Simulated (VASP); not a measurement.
Write the native input for VASP 6.6.1 that does the following.

```
Task                   : single point
Functional             : PBE
Potentials or basis    : VASP PAW PBE potentials, release 64 (Ca_sv, F)
Cutoff                 : 520 eV
k mesh                 : 8 × 8 × 8
Occupations            : gaussian, width 0.02 eV
Spin                   : non-collinear spin, zero start, spin-orbit coupling
Starting moments       : [[0.0, 0.0, 0.0], [0.0, 0.0, 0.0], [0.0, 0.0, 0.0]] μB
Dipole correction      : no
Further INCAR settings : ALGO = Normal; EDIFF = 1e-07; NBANDS = 37
```

The structure of CaF2 lies in POSCAR:

```
CaF2
1.0
    0.0000000000      2.7245038125      2.7245038125
    2.6835350625      0.0000000000      2.7245038125
    2.6835350625      2.7245038125      0.0000000000
Ca F
1 2
Direct
    0.0077668479     -0.0077668479     -0.0077668479
    0.2461165760      0.2538834240      0.2538834240
    0.7461165760      0.7538834240      0.7538834240
```

The input as run:

INCAR

```
ALGO = Normal
EDIFF = 1E-7
ENCUT = 520
GGA = PE
GGA_COMPAT = False
ISIF = 2
ISMEAR = 0
LASPH = True
LCHARG = False
LNONCOLLINEAR = True
LORBIT = 11
LORBMOM = True
LREAL = False
LSORBIT = True
LWAVE = False
MAGMOM = 0 0 0 0 0 0 0 0 0
NBANDS = 37
NELM = 150
PREC = Accurate
SIGMA = 0.02
```

KPOINTS

```
k-points
0
Gamma
  8 8 8
```

Potentials or basis: VASP PAW PBE potentials, release 64 (Ca_sv, F).

Launch:

```bash
$ cat potpaw_PBE.64/Ca_sv/POTCAR potpaw_PBE.64/F/POTCAR > POTCAR
$ mpirun -np 1 vasp_ncl > vasp.out
```

It gave:

```yaml
Pressure: 4.7 GPa
Largest_force: 0.320 eV/Å
Net_moment: 0.00 μB per cell
Valence_electrons_inside_the_program's_atomic_spheres: Ca 8.12; F 6.13
```

Caveat: the cell stands under pressure.

It took 3.2 min on 1 thread of AMD EPYC 9R45 96-Core Processor (Zen 5) (shared host), peak memory 0.36 GiB.
